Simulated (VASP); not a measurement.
Crystal: Cr.

```
Cr
1.0
    -1.41997    1.41997    1.41997
     1.41997   -1.41997    1.41997
     1.41997    1.41997   -1.41997
Cr
1
Direct
  0.00000 0.00000 0.00000
```

| Quantity | Value |
| --- | --- |
| Program | VASP 6.6.1 |
| Task | relaxation of cell and atoms |
| Functional | PBEsol |
| Potentials or basis | VASP PAW PBE potentials, release 64 (Cr_pv) |
| Cutoff | 600 eV |
| k mesh | 20 × 20 × 20 |
| Occupations | gaussian, width 0.1 eV |
| Spin | no spin polarisation |

At the start: pressure -7.9 GPa; volume 11.45 Å³/atom.

Task: Where does the relaxation end?

Result: Over 4 steps the energy falls by 8.5 meV/atom and the volume is 11.12 Å³/atom (-2.9 %); space group Im-3m (No. 229, to 0.1 Å) before and after.

The path:
| step | energy change (eV) | largest force (eV/Å) | pressure (GPa) | volume (Å³) |
| --- | --- | --- | --- | --- |
| 1 | 0.0000 | 0.0000 | -7.87 | 11.45 |
| 2 | 0.0203 | 0.0000 | 16.86 | 10.55 |
| 3 | -0.0084 | 0.0000 | -0.17 | 11.12 |
| 4 | -0.0085 | 0.0000 | -0.01 | 11.12 |

Final structure:
```
CELL_PARAMETERS angstrom
-1.40596 1.40596 1.40596
1.40596 -1.40596 1.40596
1.40596 1.40596 -1.40596
ATOMIC_POSITIONS crystal
Cr 0.00000 0.00000 0.00000
```

Caveat: the PAW data sets were made with another functional, which shifts forces and pressure a little; the run has no spin polarisation.

Timing: the PBEsol cell relaxation behind this needed 1.7 min (wall time) on one MPI rank of Intel Xeon 8259CL. Launch command: `mpirun -np 1 vasp_std > vasp.out`. The host was shared, so the time is rough.
